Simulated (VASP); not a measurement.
**Al23N24 (a cell with a defect): single point with PBE**

Al23N24 (a cell with a defect):

```
Al N
1.0
     3.13021   -5.42168    5.01804
     3.13021    5.42168    5.01804
    -6.26042    0.00000    5.01804
Al N
23 24
Cartesian
  0.0000 -1.8072 12.4331
  -1.5689 0.8573 7.5193
  3.0920 -1.7808 7.5193
  -4.6904 0.8902 7.5122
  1.5645 0.8744 7.5071
  1.6071 0.9235 12.5374
  0.0092 3.6254 7.5122
  -3.1046 -1.7931 7.5071
  -1.5792 0.9061 12.5303
  1.5401 -4.5030 7.5071
  3.1302 3.6145 7.5391
  -1.5536 -0.9257 10.0299
  4.7020 -0.8969 10.0173
  -3.1394 1.8097 10.0173
  1.5402 -0.9025 10.0299
  -0.0100 1.8054 5.0101
  0.0066 1.7995 10.0281
  -3.1268 -3.6049 10.0281
  -1.5627 4.5089 10.0173
  1.5593 -0.9101 5.0763
  3.1275 1.8155 10.0943
  0.0134 -3.5934 10.0299
  -1.5566 -0.9054 5.0763
  0.0000 -1.8072 9.7340
  -3.1302 3.6145 9.4003
  -1.5686 0.9060 9.4507
  3.1340 -1.8054 9.4507
  1.5515 0.9074 4.4010
  1.5625 0.9173 9.4196
  -1.5654 -4.5223 9.4507
  0.0036 3.6008 9.4190
  -3.1407 -1.8163 9.4196
  4.7053 0.9135 9.4190
  -1.5520 0.8990 4.4015
  0.0000 -1.8072 4.4174
  -1.7341 -0.8156 6.8732
  -1.5792 -0.8864 11.9809
  -3.1380 1.7864 6.9629
  1.7258 -0.8013 6.8732
  3.1401 -3.6140 6.9227
  -0.0054 1.8155 6.9227
  -0.0045 1.7984 11.9407
  1.5870 -0.9000 11.9809
  -4.7288 -0.9161 6.9160
  3.1362 1.8425 6.9160
  0.0083 -3.8048 6.8732
  1.5927 4.4953 6.9160
```

This cell differs from its parent crystal: atoms taken out, then relaxed in part.

```json
{"Program": "VASP 6.6.1", "Task": "single point", "Functional": "PBE", "Potentials or basis": "VASP PAW PBE potentials, release 64 (Al, N)", "Cutoff": "520 eV", "k mesh": "2 × 2 × 2, shifted", "Occupations": "gaussian, width 0.01 eV", "Spin": "collinear spin"}
```

* Largest force: 0.016 eV/Å
* Net moment: 0.00 μB per cell
* Valence electrons inside the program's atomic spheres: Al 0.81, 0.83, 0.82, 0.84 (each value once); N 3.87, 3.85, 3.86 (each value once)

Forces in eV/Å, atoms in the order of the input:
```
Al   0.000  0.000 -0.006
Al   0.004  0.015  0.006
Al   0.011 -0.011  0.006
Al   0.000 -0.001  0.005
Al   0.001  0.012  0.009
Al  -0.015 -0.004  0.006
Al   0.001  0.001  0.005
Al  -0.011 -0.005  0.009
Al  -0.001  0.000  0.005
Al   0.010 -0.007  0.009
Al   0.000  0.000 -0.009
Al  -0.009  0.006 -0.002
Al   0.000 -0.001  0.003
Al   0.001  0.000  0.003
Al   0.010  0.005 -0.002
Al   0.003  0.000  0.005
Al  -0.002  0.002  0.005
Al  -0.001 -0.003  0.005
Al  -0.001  0.000  0.003
Al  -0.003 -0.002 -0.010
Al   0.000  0.004 -0.010
Al  -0.001 -0.011 -0.002
Al   0.003 -0.002 -0.010
N    0.000  0.000  0.004
N    0.000  0.000 -0.002
N    0.000 -0.002 -0.003
N   -0.002  0.000 -0.003
N    0.000  0.000 -0.003
N    0.001 -0.003 -0.003
N    0.001  0.001 -0.003
N    0.000  0.000 -0.003
N    0.002  0.002 -0.003
N    0.000  0.000 -0.003
N   -0.003  0.001 -0.003
N    0.000  0.000 -0.003
N   -0.002  0.002  0.000
N    0.000 -0.002 -0.001
N    0.002  0.001 -0.001
N    0.003  0.001  0.000
N    0.001  0.000  0.002
N    0.000  0.001  0.002
N   -0.001  0.000  0.002
N   -0.002  0.001 -0.001
N    0.000 -0.001  0.000
N   -0.001  0.001  0.000
N   -0.001 -0.003  0.000
N    0.001  0.001  0.000
```

Levels at points of the mesh, in eV from the Fermi level:
Spin up:
| k point | band 93 | band 94 | band 95 | band 96 | band 97 | band 98 | band 99 | band 100 |
| --- | --- | --- | --- | --- | --- | --- | --- | --- |
| (0.25, 0.25, 0.25) | -1.06 | -0.19 | -0.17 | -0.17 | 3.78 | 3.88 | 3.90 | 4.02 |
Spin down:
| k point | band 93 | band 94 | band 95 | band 96 | band 97 | band 98 | band 99 | band 100 |
| --- | --- | --- | --- | --- | --- | --- | --- | --- |
| (0.25, 0.25, 0.25) | -1.06 | -0.19 | -0.17 | -0.17 | 3.78 | 3.88 | 3.90 | 4.02 |

Wall time 110 s on 1 × NVIDIA H100 80GB with 1 thread of AMD EPYC 7R13 Processor (Zen 3), on a shared host, peak memory 1.5 GiB.

Caveat: the cell carries a net charge on a neutralising background, which shifts energy and pressure; the cell differs from its parent crystal (atoms taken out, then relaxed in part); the cell is charged against a uniform background, so pressure and absolute levels hang on convention.
